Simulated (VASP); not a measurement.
# FeNi2GeS4 (I-42m) in VASP: a series of runs

Aim: see how the results for FeNi2GeS4 move with the level of theory and the settings. Levels: PBE, revPBE. Tasks: single point.

All numbers are computed with VASP 6.6.1; they aren't measurements. Logs are shortened: lines on timing, memory, paths and dates and some standing lists are left out, and cuts for length are marked.

## (1) The cell of the first run

It takes space group I-42m (No. 121, tetragonal). The conventional cell has a = 5.301 Å, b = 5.301 Å, c = 10.462 Å, α = 90.00°, β = 90.00°, γ = 90.00°. Ni (site symmetry -4) has 4 S at 2.29 Å within 3.0 Å. Within 3.1 Å of Fe (site symmetry -42m) lie 4 S at 2.34 Å. Within 2.9 Å of Ge (site symmetry -42m) lie 4 S at 2.23 Å. S (site symmetry m) has 1 Ge at 2.23 Å and 2 Ni at 2.29 Å and 1 Fe at 2.34 Å within 2.9 Å.

## (2) Single point, PBE

Contents of INCAR:

```
SYSTEM = FeNi2GeS4
PREC = Accurate ; ENCUT = 520
EDIFF = 1E-7 ; ISMEAR = -1
SIGMA = 0.1 ; LREAL = .False.
LASPH = .True. ; NELM = 80
ALGO = Normal ; ISIF = 2
LWAVE = .False. ; LCHARG = .False.
GGA = PE ; NBANDS = 43
```

Contents of KPOINTS:

```
Automatic mesh
0
Gamma
  4 4 4
  0 0 0
```

Contents of POSCAR:

```
FeNi2GeS4
1.0
    0.0000000000      5.3009220000      0.0000000000
    5.3009220000      0.0000000000      0.0000000000
    2.6504610000      2.6504610000     -5.2312390000
Ni Fe Ge S
2 1 1 4
Direct
    0.7500000000      0.2500000000      0.5000000000
    0.2500000000      0.7500000000      0.5000000000
    0.0000000000      0.0000000000      0.0000000000
    0.5000000000      0.5000000000      0.0000000000
    0.1345000000      0.1345000000      0.2490000000
    0.8655000000      0.3835000000      0.7510000000
    0.6165000000      0.6165000000      0.2490000000
    0.3835000000      0.8655000000      0.7510000000
```

Potentials or basis: VASP PAW PBE potentials, release 64 (Ni, Fe, Ge_d, S).

Started as:

```
$ cat potpaw_PBE.64/Ni/POTCAR potpaw_PBE.64/Fe/POTCAR potpaw_PBE.64/Ge_d/POTCAR potpaw_PBE.64/S/POTCAR > POTCAR
$ mpirun -np 1 vasp_std > vasp.out
```

OUTCAR:

```text
SYSTEM = FeNi2GeS4
   PREC = Accurate
   ENCUT = 520
   EDIFF = 1E-7
   ISMEAR = -1
   LREAL = .False.
   LASPH = .True.
   NELM = 80
   ISIF = 2
   GGA = PE

 ion  position               nearest neighbor table
   1  0.750  0.250  0.500-   6 2.29   7 2.29   5 2.29   8 2.29
   2  0.250  0.750  0.500-   8 2.29   7 2.29   5 2.29   6 2.29
   3  0.000  0.000  0.000-   7 2.34   6 2.34   8 2.34   5 2.34
   4  0.500  0.500  0.000-   5 2.23   6 2.23   8 2.23   7 2.23
   5  0.135  0.135  0.249-   4 2.23   2 2.29   1 2.29   3 2.34
   6  0.865  0.383  0.751-   4 2.23   1 2.29   2 2.29   3 2.34
   7  0.617  0.617  0.249-   4 2.23   2 2.29   1 2.29   3 2.34
   8  0.383  0.865  0.751-   4 2.23   2 2.29   1 2.29   3 2.34

  LATTYP: Found a body centered tetragonal cell.
 ALAT       =     5.3009220000
 C/A-ratio  =     1.9737091019

  Lattice vectors:

 A1 = (  -2.6504610000,   2.6504610000,   5.2312390000)
 A2 = (   2.6504610000,  -2.6504610000,   5.2312390000)
 A3 = (   2.6504610000,   2.6504610000,  -5.2312390000)

Analysis of symmetry for initial positions (statically):
=====================================================================
 Subroutine PRICEL returns:
 Original cell was already a primitive cell.

 Routine SETGRP: Setting up the symmetry group for a
 body centered tetragonal supercell.

 Subroutine GETGRP returns: Found  8 space group operations
 (whereof  8 operations were pure point group operations)
 out of a pool of 16 trial point group operations.

The static configuration has the point symmetry D_2d.

Analysis of symmetry for dynamics (positions and initial velocities):
=====================================================================
 Subroutine PRICEL returns:
 Original cell was already a primitive cell.

 Routine SETGRP: Setting up the symmetry group for a
 body centered tetragonal supercell.

 Subroutine GETGRP returns: Found  8 space group operations
 (whereof  8 operations were pure point group operations)
 out of a pool of 16 trial point group operations.

The dynamic configuration has the point symmetry D_2d.

 Subroutine INISYM returns: Found  8 space group operations
 (whereof  8 operations are pure point group operations),
 and found     1 'primitive' translations

----------------------------------------------------------------------------------------

[... 94 lines left out ...]
   EDIFFG = 0.1E-05   stopping-criterion for IOM
   NSW    =      0    number of steps for IOM
   IBRION =     -1    ionic relax: 0-MD 1-quasi-New 2-CG
   NFREE  =      0    steps in history (QN), initial steepest desc. (CG)
   ISIF   =      2    stress and relaxation
   ISYM   =      2    0-nonsym 1-usesym 2-fastsym
   POTIM  = 0.5000    time-step for ionic-motion
   TEBEG  =    0.0;   TEEND  =   0.0 temperature during run
   PSTRESS=    0.0 pullay stress
   NELECT =      66.0000    total number of electrons
   NUPDOWN=      -1.0000    fix difference up-down
   EMIN   =  10.00;   EMAX   =-10.00  energy-range for DOS
   EFERMI =   0.00;   METHOD = LEGACY
   ISMEAR =    -1;   SIGMA  =   0.10  broadening in eV -4-tet -1-fermi 0-gaus
   EFERMI_NEDOS =   21; number of points for ismear=-14 and -15
   IALGO  =     38    algorithm
   IMIX   =      4    mixing-type and parameters
     AMIX     =   0.40;   BMIX     =  1.00
     AMIX_MAG =   1.60;   BMIX_MAG =  1.00
  volume/ion in A,a.u.               =      18.37       124.00
  Fermi-wavevector in a.u.,A,eV,Ry     =   1.253585  2.368932 21.381210  1.571475
  Thomas-Fermi vector in A             =   2.387430
   LORBIT       =      0    0 simple, 1 ext, 2 COOP (PROOUT), +10 PAW based schemes
   GGA     = PE    functional components
   LHFCALC =     F    Hartree Fock is set to
   AEXX    =    0.0000 exact exchange contribution
   IVDW    =     0    specifies the selected vdW correction
   LEPSILON=     F    determine dielectric tensor
   LRPA    =     F    only Hartree local field effects (RPA)
 non-spin polarized calculation
  energy-cutoff  :      520.00
  volume of cell :      147.00
 maximum number of plane-waves:      3980
   NGX = 19   NGY = 19   NGZ = 23

 number of electron      65.9999999 magnetization

 Free energy of the ion-electron system (eV)
  ---------------------------------------------------
  ext. energy  EPLUGINS =         0.00000000
  ---------------------------------------------------
  free energy    TOTEN  =       -41.48286885 eV

  energy without entropy =      -41.14342529  energy(sigma->0) =      -41.31314707

 E-fermi :   5.2429     XC(G=0): -10.1192

 val. band max:        5.2423992770   @ k =   0.5000   0.5000   0.2500
 cond. band min:       5.2865921068   @ k =  -0.2500  -0.2500   0.2500
 fundamental gap:      0.0441928298
 Fermi energy:         5.2429095555

 k-point     1 :       0.0000    0.0000    0.0000
  band No.  band energies     occupation
      1     -20.3343      2.00000
      2     -20.3343      2.00000
      3     -20.3278      2.00000
      4     -20.2829      2.00000
      5     -20.2770      2.00000
      6     -10.1156      2.00000
[... 587 lines left out ...]
     42       9.5700      0.00000
     43      10.1746      0.00000

------------------------ aborting loop because EDIFF is reached ----------------------------------------

  FORCE on cell =-STRESS in cart. coord.  units (eV):
  Direction    XX          YY          ZZ          XY          YZ          ZX
  --------------------------------------------------------------------------------------
  -------------------------------------------------------------------------------------
  Total       -4.8722101     -4.8722101     -4.1892836      0.0000000      0.0000000      0.0000000
  in kB      -53.1042404    -53.1042404    -45.6607408      0.0000000      0.0000000      0.0000000
  external PRESSURE =     -50.6230739 kB  Pullay stress =       0.0000000 kB

 VOLUME and BASIS-vectors are now :
 -----------------------------------------------------------------------------
  energy-cutoff  :      520.00
  volume of cell :      147.00
      direct lattice vectors                 reciprocal lattice vectors
     0.000000000  5.300922000  0.000000000     0.000000000  0.188646428  0.095579651
     5.300922000  0.000000000  0.000000000     0.188646428  0.000000000  0.095579651
     2.650461000  2.650461000 -5.231239000     0.000000000  0.000000000 -0.191159303

 POSITION                                       TOTAL-FORCE (eV/Angst)
 -----------------------------------------------------------------------------------
      2.65046      5.30092     -2.61562        -0.000000     -0.000000      0.000000
      5.30092      2.65046     -2.61562        -0.000000     -0.000000      0.000000
      0.00000      0.00000      0.00000        -0.000000     -0.000000      0.000000
      2.65046      2.65046      0.00000        -0.000000     -0.000000      0.000000
      1.37294      1.37294     -1.30258        -1.260215     -1.260215     -0.648675
      4.02340      6.57844     -3.92866        -1.260215      1.260215      0.648675
      3.92798      3.92798     -1.30258         1.260215      1.260215     -0.648675
      6.57844      4.02340     -3.92866         1.260215     -1.260215      0.648675
 -----------------------------------------------------------------------------------
    total drift:                               -0.000025     -0.000025      0.000011

  FREE ENERGIE OF THE ION-ELECTRON SYSTEM (eV)
  ---------------------------------------------------
  free  energy   TOTEN  =       -41.4828688488 eV

  energy  without entropy=      -41.1434252886  energy(sigma->0) =      -41.31314707
```

stdout:

```text
POSCAR found type information on POSCAR NiFeGeS
 POSCAR found :  4 types and       8 ions
 scaLAPACK will be used
 LDA part: xc-table for (Slater+PW92), standard interpolation
 POSCAR, INCAR and KPOINTS ok, starting setup
 FFT: planning ... GRIDC
 FFT: planning ... GRID_SOFT
 FFT: planning ... GRID
 WAVECAR not read
 entering main loop
```

Wall time 2.5 min (1 thread of Intel Xeon 6975P-C, shared host); peak memory 0.3 GiB.

Results:

| Property | Result |
| --- | --- |
| Free energy | -41.4829 eV |
| Pressure | -5.1 GPa |
| Largest force | 1.897 eV/Å |
| Band gap on the k mesh | zero (band 33 reaches 5.46 eV, above the bottom of band 34 at 5.16 eV) |

Forces in eV/Å, atoms in the order of the input:
```
Ni   0.000  0.000  0.000
Ni   0.000  0.000  0.000
Fe   0.000  0.000  0.000
Ge   0.000  0.000  0.000
S   -1.260 -1.260 -0.649
S   -1.260  1.260  0.649
S    1.260  1.260 -0.649
S    1.260 -1.260  0.649
```

Stress tensor (GPa, compression positive):
```
-5.31  0.00  0.00
 0.00 -5.31  0.00
 0.00  0.00 -4.57
```

Levels at points of the mesh, in eV from the Fermi level:
```tsv
k point	band 31	band 32	band 33	band 34	band 35	band 36
(0.00, 0.00, 0.00)	-0.46	-0.46	-0.22	0.90	0.90	0.95
(0.50, 0.00, 0.00)	-0.49	-0.31	-0.06	-0.02	0.08	0.45
(0.50, 0.50, 0.00)	-0.44	-0.01	0.22	0.29	0.48	0.61
(0.00, 0.00, 0.50)	-0.30	-0.21	-0.21	0.07	0.07	0.26
```

Caveat: the run has no spin polarisation; forces of over 1 eV/Å act on the atoms, so gaps and moduli don't describe the material at rest.

## (3) Single point, revPBE

Contents of INCAR:

```
SYSTEM = FeNi2GeS4
  PREC = Accurate
  ENCUT = 520
  EDIFF = 1E-6
  ISMEAR = -1
  SIGMA = 0.1
  LREAL = .False.
  LASPH = .True.
  NELM = 60
  ALGO = Normal
  ISIF = 2
  LWAVE = .False.
  LCHARG = .False.
  GGA = RE
  NBANDS = 43
```

Contents of KPOINTS:

```
Automatic mesh
0
Gamma
  5 5 5
  0 0 0
```

POSCAR is that of step 2.

Potentials or basis: VASP PAW PBE potentials, release 64 (Ni, Fe, Ge_d, S).

Started as:

```
$ cat potpaw_PBE.64/Ni/POTCAR potpaw_PBE.64/Fe/POTCAR potpaw_PBE.64/Ge_d/POTCAR potpaw_PBE.64/S/POTCAR > POTCAR
$ mpirun -np 1 vasp_std > vasp.out
```

Wall time 3.2 min (1 thread of Intel Xeon 6975P-C, shared host); peak memory 0.33 GiB.

Results (log left out):

```
Free energy            : -38.8187 eV
Pressure               : -3.2 GPa
Largest force          : 1.855 eV/Å
Band gap on the k mesh : zero (band 33 reaches 5.51 eV, above the bottom of band 34 at 5.23 eV)
```

Forces in eV/Å, atoms in the order of the input:
```
Ni   0.000  0.000  0.000
Ni   0.000  0.000  0.000
Fe   0.000  0.000  0.000
Ge   0.000  0.000  0.000
S   -1.238 -1.238 -0.613
S   -1.238  1.238  0.613
S    1.238  1.238 -0.613
S    1.238 -1.238  0.613
```

Stress tensor (GPa, compression positive):
```
-3.49  0.00  0.00
 0.00 -3.49  0.00
 0.00  0.00 -2.70
```

Levels at points of the mesh, in eV from the Fermi level:
| k point | band 29 | band 30 | band 31 | band 32 | band 33 | band 34 | band 35 | band 36 | band 37 | band 38 |
| --- | --- | --- | --- | --- | --- | --- | --- | --- | --- | --- |
| (0.00, 0.00, 0.00) | -0.88 | -0.76 | -0.46 | -0.46 | -0.23 | 0.89 | 0.89 | 0.94 | 1.26 | 2.58 |

Caveat: the PAW data sets were made with another functional, which shifts forces and pressure a little; the run has no spin polarisation.
